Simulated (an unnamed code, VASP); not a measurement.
Two plane-wave programs on NaCl

```
Na Cl
1.0
     3.85295    0.00000    0.00000
    -1.92648    3.33676    0.00000
     0.00000    0.00000    6.66876
Na Cl
2 2
Cartesian
  0.0000 0.0000 0.0000
  0.0000 0.0000 3.3344
  0.0000 2.2245 1.6672
  1.9265 1.1123 5.0016
```

Alike in both runs: task single point; functional r2SCAN; k mesh 6 × 6 × 4; no spin polarisation.

|  | VASP | unnamed code |
| --- | --- | --- |
| version | VASP 6.6.1 | unnamed code |
| potentials or method | VASP PAW PBE potentials, release 64 (Na_pv, Cl) | plane waves, PAW |
| plane-wave cutoff (eV) | 520 | 500 |
| occupations | gaussian, width 0.01 eV | fixed |
| valence electrons in the cell | 28 | 32 |

|  | VASP | unnamed code | unnamed code less VASP |
| --- | --- | --- | --- |
| gap on the k mesh at the Fermi level (eV) | 6.02 | 5.99 | -0.024 |
| pressure (GPa) | 0.7 | 0.9 | +0.23 |

VASP's potentials were made for PBE, not for r2SCAN. VASP's potentials hold 28 valence electrons a cell and the unnamed code's 32, so a difference there can come from the potentials and not from the codes.

Run times:

- unnamed code: 2.8 s of wall time on 2 threads of an Arm Neoverse V2, started by `dft run input.yaml --threads 2 --pin off --max-ram 2764MiB --backend cpu --events-out ev --progress --plain --runs-dir out`.

Each run was timed once on a shared host, so it is rough. A run may also have computed things that aren't shown. The unnamed code was a development build.
